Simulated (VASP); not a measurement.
# KBRu (P4/mmm) in VASP: a series of runs

Runs on KBRu. Level: PBE. Tasks: relaxation of cell and atoms, single point.

Everything below comes from runs of VASP 6.6.1. Logs are shortened: lines on timing, memory, paths and dates and some standing lists are left out, and cuts for length are marked.

### 1 The cell of the first run

Symmetry: P4/mmm, No. 123, tetragonal system. Conventional cell: a = 4.442 Å, b = 4.442 Å, c = 3.367 Å, α = 90.00°, β = 90.00°, γ = 90.00°. K (site symmetry 4/mmm) has 4 B at 3.14 Å and 2 K at 3.37 Å and 8 Ru at 3.56 Å within 4.1 Å. B (site symmetry 4/mmm) has 2 Ru at 1.68 Å within 2.2 Å. Ru (site symmetry 4/mmm) has 2 B at 1.68 Å within 2.2 Å.

The cell was generated, and may not be a known phase.

### 2 Relaxation of cell and atoms, PBE

INCAR reads:

```
SYSTEM = KBRu
PREC = Accurate ; ENCUT = 600
EDIFF = 1E-7 ; ISMEAR = 0
SIGMA = 0.1 ; LREAL = .False.
LASPH = .True. ; NELM = 60
ALGO = Normal ; ISIF = 3
LWAVE = .False. ; LCHARG = .False.
GGA = PE ; IBRION = 2
NSW = 90 ; EDIFFG = -0.04
```

KPOINTS reads:

```
regular mesh
0
Gamma
  4 4 6
  0 0 0
```

POSCAR reads:

```
KBRu
1.0
    4.4424213300      0.0000000000      0.0000000000
    0.0000000000      4.4424213300      0.0000000000
    0.0000000000      0.0000000000      3.3673717400
K B Ru
1 1 1
Direct
    0.5000000000      0.5000000000      0.5000000000
    0.0000000000      0.0000000000      0.5000000000
    0.0000000000      0.0000000000      0.0000000000
```

Potentials or basis: VASP PAW PBE potentials, release 64 (K_sv, B, Ru_pv).

Command:

```console
$ cat potpaw_PBE.64/K_sv/POTCAR potpaw_PBE.64/B/POTCAR potpaw_PBE.64/Ru_pv/POTCAR > POTCAR
$ mpirun -np 1 vasp_std > vasp.out
```

OUTCAR:

```text
SYSTEM = KBRu
   PREC = Accurate
   ENCUT = 600
   EDIFF = 1E-7
   ISMEAR = 0
   LREAL = .False.
   LASPH = .True.
   NELM = 60
   ISIF = 3
   GGA = PE
   IBRION = 2
   NSW = 90
   EDIFFG = -0.04

 ion  position               nearest neighbor table
   1  0.500  0.500  0.500-   3 3.56   3 3.56   3 3.56   3 3.56   3 3.56   3 3.56   3 3.56   3 3.56

   2  0.000  0.000  0.500-   3 1.68   3 1.68
   3  0.000  0.000  0.000-   2 1.68   2 1.68   1 3.56   1 3.56   1 3.56   1 3.56   1 3.56   1 3.56
                             1 3.56   1 3.56

  LATTYP: Found a simple tetragonal cell.
 ALAT       =     4.4424213300
 C/A-ratio  =     0.7580036853

  Lattice vectors:

 A1 = (   4.4424213300,   0.0000000000,   0.0000000000)
 A2 = (   0.0000000000,   4.4424213300,   0.0000000000)
 A3 = (   0.0000000000,   0.0000000000,   3.3673717400)

Analysis of symmetry for initial positions (statically):
=====================================================================
 Subroutine PRICEL returns:
 Original cell was already a primitive cell.

 Routine SETGRP: Setting up the symmetry group for a
 simple tetragonal supercell.

 Subroutine GETGRP returns: Found 16 space group operations
 (whereof 16 operations were pure point group operations)
 out of a pool of 16 trial point group operations.

The static configuration has the point symmetry D_4h.

Analysis of symmetry for dynamics (positions and initial velocities):
=====================================================================
 Subroutine PRICEL returns:
 Original cell was already a primitive cell.

 Routine SETGRP: Setting up the symmetry group for a
 simple tetragonal supercell.

 Subroutine GETGRP returns: Found 16 space group operations
 (whereof 16 operations were pure point group operations)
 out of a pool of 16 trial point group operations.

The dynamic configuration has the point symmetry D_4h.

 Subroutine INISYM returns: Found 16 space group operations
 (whereof 16 operations are pure point group operations),
 and found     1 'primitive' translations

----------------------------------------------------------------------------------------

                                     Primitive cell

  volume of cell :      66.4554

  direct lattice vectors                    reciprocal lattice vectors
     4.442421330  0.000000000  0.000000000     0.225102467  0.000000000  0.000000000
     0.000000000  4.442421330  0.000000000     0.000000000  0.225102467  0.000000000
     0.000000000  0.000000000  3.367371740     0.000000000  0.000000000  0.296967510

  length of vectors
     4.442421330  4.442421330  3.367371740     0.225102467  0.225102467  0.296967510

  position of ions in fractional coordinates (direct lattice)
     0.500000000  0.500000000  0.500000000
     0.000000000  0.000000000  0.500000000
     0.000000000  0.000000000  0.000000000

  ion indices of the primitive-cell ions
   primitive index   ion index
                 1           1
                 2           2
                 3           3

----------------------------------------------------------------------------------------

 KPOINTS: regular mesh

Automatic generation of k-mesh.
 Grid dimensions read from file:
 generate k-points for:    4    4    6

 Generating k-lattice:

  Cartesian coordinates                     Fractional coordinates (reciprocal lattice)
     0.056275617  0.000000000  0.000000000     0.250000000  0.000000000  0.000000000
     0.000000000  0.056275617  0.000000000     0.000000000  0.250000000  0.000000000
     0.000000000  0.000000000  0.049494585     0.000000000  0.000000000  0.166666667

  Length of vectors
     0.056275617  0.056275617  0.049494585

  Shift w.r.t. Gamma in fractional coordinates (k-lattice)
     0.000000000  0.000000000  0.000000000

 Subroutine IBZKPT returns following result:
 ===========================================

 Found     24 irreducible k-points:

 Following reciprocal coordinates:
            Coordinates               Weight
  0.000000  0.000000  0.000000      1.000000
  0.250000  0.000000  0.000000      4.000000
[... 38 lines left out ...]
   LRPA    =     F    only Hartree local field effects (RPA)
 conjugate gradient relaxation of ions
 non-spin polarized calculation
 Gauss-broadening in eV      SIGMA  =   0.10
  energy-cutoff  :      600.00
  volume of cell :       66.46
 maximum number of plane-waves:      2256
 NGX is ok and might be reduce to    36

--------------------------------------- Ionic step        1  -------------------------------------------

 number of electron      25.9999999 magnetization

 Free energy of the ion-electron system (eV)
  ---------------------------------------------------
  ext. energy  EPLUGINS =         0.00000000
  ---------------------------------------------------
  free energy    TOTEN  =       -11.42554629 eV

  energy without entropy =      -11.40922467  energy(sigma->0) =      -11.41738548

------------------------ aborting loop because EDIFF is reached ----------------------------------------

  FORCE on cell =-STRESS in cart. coord.  units (eV):
  Direction    XX          YY          ZZ          XY          YZ          ZX
  --------------------------------------------------------------------------------------
  -------------------------------------------------------------------------------------
  Total        0.1909060      0.1909060     24.1909892      0.0000000      0.0000000      0.0000000
  in kB        4.6025610      4.6025610    583.2216737      0.0000000      0.0000000      0.0000000
  external PRESSURE =     197.4755986 kB  Pullay stress =       0.0000000 kB

 VOLUME and BASIS-vectors are now :
 -----------------------------------------------------------------------------
  energy-cutoff  :      600.00
  volume of cell :       66.46
      direct lattice vectors                 reciprocal lattice vectors
     4.442421330  0.000000000  0.000000000     0.225102467  0.000000000  0.000000000
     0.000000000  4.442421330  0.000000000     0.000000000  0.225102467  0.000000000
     0.000000000  0.000000000  3.367371740     0.000000000  0.000000000  0.296967510
[... 223 lines left out ...]
 POSITION                                       TOTAL-FORCE (eV/Angst)
 -----------------------------------------------------------------------------------
      2.14194      2.14194      1.96464        -0.000000     -0.000000      0.000000
     -0.00000      4.28389      1.96464         0.000000      0.000000      0.000000
      0.00000      4.28389      0.00000         0.000000      0.000000      0.000000
 -----------------------------------------------------------------------------------
    total drift:                                0.000000      0.000000      0.000000

  FREE ENERGIE OF THE ION-ELECTRON SYSTEM (eV)
  ---------------------------------------------------
  free  energy   TOTEN  =       -13.1477323410 eV

  energy  without entropy=      -13.1169529153  energy(sigma->0) =      -13.13234263

--------------------------------------- Ionic step        8  -------------------------------------------

 number of electron      25.9999994 magnetization

 Free energy of the ion-electron system (eV)
  ---------------------------------------------------
  ext. energy  EPLUGINS =         0.00000000
  ---------------------------------------------------
  free energy    TOTEN  =       -13.14864456 eV

  energy without entropy =      -13.11816610  energy(sigma->0) =      -13.13340533

 E-fermi :   1.7701     XC(G=0):  -8.9192

 val. band max:        1.7650923851   @ k =   0.0000   0.0000   0.0000
 cond. band min:       1.7919856647   @ k =   0.0000   0.0000   0.1667
 fundamental gap:      0.0268932796
 Fermi energy:         1.7700865096

 k-point     1 :       0.0000    0.0000    0.0000
  band No.  band energies     occupation
      1     -40.0868      2.00000
      2     -39.4765      2.00000
      3     -39.4765      2.00000
      4     -27.5480      2.00000
      5     -11.0486      2.00000
      6     -11.0486      2.00000
[... 9 lines left out ...]
     16       3.5977      0.00000
     17       6.8540      0.00000
[... 480 lines left out ...]
 POSITION                                       TOTAL-FORCE (eV/Angst)
 -----------------------------------------------------------------------------------
      2.12674      2.12674      1.96582        -0.000000     -0.000000      0.000000
     -0.00000     -0.00000      1.96582         0.000000      0.000000      0.000000
     -0.00000     -0.00000      3.93163         0.000000      0.000000      0.000000
 -----------------------------------------------------------------------------------
    total drift:                                0.000000      0.000000      0.000000

  FREE ENERGIE OF THE ION-ELECTRON SYSTEM (eV)
  ---------------------------------------------------
  free  energy   TOTEN  =       -13.1486445649 eV

  energy  without entropy=      -13.1181660975  energy(sigma->0) =      -13.13340533

 reached required accuracy - stopping structural energy minimisation
```

Run time: 78 s. Hardware: 1 thread of Intel Xeon 8481C, shared host; peak memory 0.22 GiB.

Results:

- Free energy: -13.1486 eV
- Relaxed volume: 23.71 Å³/atom
- Relaxed cell: a = 4.253 Å, b = 4.253 Å, c = 3.932 Å, α = 90.00°, β = 90.00°, γ = 90.00°
- Space group after relaxing (to 0.1 Å): P4/mmm (No. 123)
- Energy gained by relaxing: 574.4 meV/atom
- Ionic steps: 8
- Pressure after relaxing: 0.0 GPa
- Band gap on the k mesh: zero (bands 13 and 14 overlap by 0.39 eV)

Stress tensor (GPa, compression positive):
```
 0.02  0.00  0.00
 0.00  0.02  0.00
 0.00  0.00 -0.17
```

Step by step:
```
step  energy change (eV)  largest force (eV/Å)  pressure (GPa)  volume (Å³)
   1              0.0000                0.0000           19.75        66.46
   2             -0.2518                0.0000           -9.44        92.88
   3             -1.6741                0.0000           -2.23        78.45
   4             -1.6823                0.0000           -1.50        77.77
   5             -1.6831                0.0000           -1.18        77.49
   6             -1.7020                0.0000           -0.93        75.67
   7             -1.7222                0.0000           -0.27        72.11
   8             -1.7231                0.0000           -0.04        71.13
```

Final structure:
```
K B Ru
1.0
     4.25348    0.00000    0.00000
     0.00000    4.25348    0.00000
     0.00000    0.00000    3.93163
K B Ru
1 1 1
Cartesian
  2.1267 2.1267 1.9658
  0.0000 0.0000 1.9658
  0.0000 0.0000 3.9316
```

Caveat: a cell axis changed by over 15 % at a fixed basis, so the end point is rough.

### 3 Single point, PBE, collinear spin, ferromagnetic start

This run uses another cell than the first one, of 23.67 Å³/atom.

INCAR reads:

```
SYSTEM = KBRu
ALGO = Fast
EDIFF = 1E-7
ENCUT = 520
GGA = PE
ISIF = 2
ISMEAR = 0
ISPIN = 2
LASPH = .True.
LCHARG = .False.
LMAXMIX = 4
LORBIT = 11
LREAL = .False.
LWAVE = .False.
MAGMOM = 0 0 1
NBANDS = 24
NELM = 150
PREC = Accurate
SIGMA = 0.1
```

KPOINTS reads:

```
k-points
0
Gamma
  4 4 4
  0 0 0
```

POSCAR reads:

```
KBRu
1.0
    4.2527030323      0.0000000000      0.0000000000
    0.0000000000      4.2527030323      0.0000000000
    0.0000000000      0.0000000000      3.9264771287
K B Ru
1 1 1
Direct
    0.5000000000      0.5000000000      0.5000000000
    0.0000000000      0.0000000000      0.5000000000
    0.0000000000      0.0000000000      0.0000000000
```

Potentials or basis: VASP PAW PBE potentials, release 64 (K_sv, B, Ru_pv).

Command:

```console
$ cat potpaw_PBE.64/K_sv/POTCAR potpaw_PBE.64/B/POTCAR potpaw_PBE.64/Ru_pv/POTCAR > POTCAR
$ mpirun -np 1 vasp_std > vasp.out
```

Wall time 41 s (1 thread of Intel Xeon 8481C, shared host); peak memory 0.22 GiB.

Results (log left out):

```
Free energy                                           : -13.1821 eV
Pressure                                              : 2.1 GPa
Net moment                                            : 1.07 μB per cell
Site moments                                          : K +0.00; B -0.04; Ru +0.98 μB
Valence electrons inside the program's atomic spheres : K 7.59; B 1.76; Ru 12.69
```

Stress tensor (GPa, compression positive):
```
-0.07  0.00  0.00
 0.00 -0.07  0.00
 0.00  0.00  6.31
```

Levels at points of the mesh, in eV from the Fermi level:
Spin up:
| k point | band 10 | band 11 | band 12 | band 13 | band 14 | band 15 | band 16 | band 17 |
| --- | --- | --- | --- | --- | --- | --- | --- | --- |
| (0.00, 0.00, 0.00) | -1.34 | -1.15 | -1.05 | -1.05 | 1.25 | 1.25 | 1.88 | 4.81 |
| (0.50, 0.00, 0.00) | -1.30 | -1.25 | -1.17 | -1.01 | -0.20 | 0.74 | 1.88 | 3.66 |
| (0.50, 0.50, 0.00) | -1.23 | -1.23 | -0.41 | -0.19 | -0.19 | 0.00 | 2.22 | 4.83 |
| (0.00, 0.00, 0.50) | -2.51 | -2.51 | -1.28 | -1.11 | -1.07 | 5.05 | 5.22 | 5.22 |
| (0.50, 0.00, 0.50) | -3.17 | -2.68 | -1.30 | -1.28 | 0.14 | 2.45 | 3.68 | 4.67 |
| (0.50, 0.50, 0.50) | -2.82 | -2.82 | -1.42 | -0.37 | 1.33 | 2.29 | 2.29 | 4.49 |
Spin down:
```tsv
k point	band 10	band 11	band 12	band 13	band 14	band 15
(0.00, 0.00, 0.00)	-0.89	-0.59	-0.59	0.30	1.22	1.22
(0.50, 0.00, 0.00)	-0.87	-0.72	-0.55	0.18	0.42	0.70
(0.50, 0.50, 0.00)	-0.79	-0.42	-0.19	-0.19	0.14	0.67
(0.00, 0.00, 0.50)	-2.24	-2.24	-0.76	-0.61	0.42	4.97
(0.50, 0.00, 0.50)	-2.97	-2.43	-0.79	0.11	0.74	2.73
(0.50, 0.50, 0.50)	-2.58	-2.58	-0.04	0.19	2.02	2.52
```

Caveat: the k points lie up to 0.40 Å⁻¹ apart.

### 4 Single point, PBE

INCAR reads:

```
SYSTEM = KBRu
  PREC = Accurate
  ENCUT = 520
  EDIFF = 1E-6
  ISMEAR = 0
  SIGMA = 0.1
  LREAL = .False.
  LASPH = .True.
  NELM = 100
  ALGO = Normal
  ISIF = 2
  LWAVE = .False.
  LCHARG = .False.
  GGA = PE
  NBANDS = 20
```

KPOINTS reads:

```
Automatic mesh
0
Gamma
  4 4 6
  0 0 0
```

POSCAR reads:

```
KBRu
1.0
    4.4424213300      0.0000000000      0.0000000000
    0.0000000000      4.4424213300      0.0000000000
    0.0000000000      0.0000000000      3.3673717400
K B Ru
1 1 1
Direct
    0.5000000000      0.5000000000      0.5000000000
    0.0000000000      0.0000000000      0.5000000000
    0.0000000000      0.0000000000      0.0000000000
```

Command:

```console
$ cat potpaw_PBE.64/K_sv/POTCAR potpaw_PBE.64/B/POTCAR potpaw_PBE.64/Ru_pv/POTCAR > POTCAR
$ mpirun -np 1 vasp_std > vasp.out
```

Run time: 32 s. Hardware: 1 thread of Intel Xeon 8481C, shared host; peak memory 0.2 GiB.

The run converged. Its results:

```
Free energy            : -11.4242 eV
Pressure               : 19.7 GPa
Band gap on the k mesh : zero (bands 13 and 14 overlap by 0.59 eV)
```

Stress tensor (GPa, compression positive):
```
 0.46  0.00  0.00
 0.00  0.46  0.00
 0.00  0.00 58.33
```

Levels at points of the mesh, in eV from the Fermi level:
```csv
k point,band 11,band 12,band 13,band 14,band 15,band 16
"(0.00, 0.00, 0.00)",-1.04,-0.96,-0.29,0.48,0.48,4.86
"(0.50, 0.00, 0.00)",-1.09,-1.02,-0.28,0.03,0.11,3.82
"(0.50, 0.50, 0.00)",-0.82,-0.70,-0.70,-0.34,0.07,4.61
"(0.00, 0.00, 0.50)",-3.85,-0.38,-0.28,0.04,4.86,4.86
"(0.50, 0.00, 0.50)",-3.32,-0.58,-0.24,0.72,3.40,5.27
"(0.50, 0.50, 0.50)",-3.38,-0.23,0.25,2.00,2.54,2.54
```

Caveat: the stress differs along the axes, from 0 to 58 GPa.

### 5 Single point, PBE

This run uses another cell than the first one, of 23.67 Å³/atom.

INCAR reads:

```
ALGO     = Normal         # electronic algorithm
EDIFF    = 1E-6           # SCF threshold, eV
ENCUT    = 520            # plane-wave cutoff, eV
GGA      = PE             # functional
ISIF     = 2              # what is computed and relaxed
ISMEAR   = 0              # smearing method
LASPH    = T              # aspherical terms in the spheres
LCHARG   = F              # write CHGCAR
LREAL    = F              # projectors in reciprocal space
LWAVE    = F              # write WAVECAR
NBANDS   = 20             # bands
NELM     = 100            # most SCF steps
PREC     = Accurate       # precision mode
SIGMA    = 0.1            # smearing width, eV
```

KPOINTS reads:

```
k-points
0
Gamma
  4 4 6
```

POSCAR reads:

```
KBRu
1.0
    4.2527030323      0.0000000000      0.0000000000
    0.0000000000      4.2527030323      0.0000000000
    0.0000000000      0.0000000000      3.9264771287
K B Ru
1 1 1
Direct
    0.5000000000      0.5000000000      0.5000000000
    0.0000000000      0.0000000000      0.5000000000
    0.0000000000      0.0000000000      0.0000000000
```

Command:

```console
$ cat potpaw_PBE.64/K_sv/POTCAR potpaw_PBE.64/B/POTCAR potpaw_PBE.64/Ru_pv/POTCAR > POTCAR
$ mpirun -np 1 vasp_std > vasp.out
```

Wall time 28 s (1 thread of Intel Xeon 8481C, shared host); peak memory 0.19 GiB.

The run converged. Its results:

```
Free energy            : -13.1502 eV
Pressure               : 0.1 GPa
Band gap on the k mesh : zero (bands 13 and 14 overlap by 0.38 eV)
```

Stress tensor (GPa, compression positive):
```
0.04 0.00 0.00
0.00 0.04 0.00
0.00 0.00 0.20
```

Levels at points of the mesh, in eV from the Fermi level:
```csv
k point,band 11,band 12,band 13,band 14,band 15,band 16
"(0.00, 0.00, 0.00)",-0.61,-0.61,-0.01,1.25,1.25,1.84
"(0.50, 0.00, 0.00)",-0.73,-0.57,-0.12,0.43,0.75,1.85
"(0.50, 0.50, 0.00)",-0.66,-0.10,-0.10,0.28,0.54,2.15
"(0.00, 0.00, 0.50)",-2.25,-0.77,-0.46,0.10,5.18,5.37
"(0.50, 0.00, 0.50)",-2.43,-0.70,-0.18,0.76,2.86,3.93
"(0.50, 0.50, 0.50)",-2.57,-0.32,0.32,1.90,2.66,2.66
```

Caveat: the k points lie up to 0.37 Å⁻¹ apart.

### 6 The runs side by side

```csv
task,spin,cell,k mesh,cutoff (eV),gap on the mesh (eV),pressure (GPa)
relaxation of cell and atoms,off,"relaxed from a = 4.442, b = 4.442, c = 3.367 Å, 3 atoms",4 × 4 × 6,600,none,0.0
single point,"collinear, ferromagnetic start","a = 4.253, b = 4.253, c = 3.926 Å, 3 atoms",4 × 4 × 4,520,none,2.1
single point,off,"a = 4.442, b = 4.442, c = 3.367 Å, 3 atoms",4 × 4 × 6,520,none,19.7
single point,off,"a = 4.253, b = 4.253, c = 3.926 Å, 3 atoms",4 × 4 × 6,520,none,0.1
```

Alike in all rows: level PBE; potentials or basis VASP PAW PBE potentials, release 64 (K_sv, B, Ru_pv); smearing gaussian 0.1 eV.

Caveats: some runs use coarse meshes; a cell axis changed by over 15 % at a fixed basis, so the end point is rough (at least some runs); the stress differs along the axes, from 0 to 58 GPa (at least some runs).

Total energies depend on the potentials used, so only differences within one code and one set of settings carry meaning.

The gap in the log of VASP goes by the Fermi energy; the results here count the filled bands.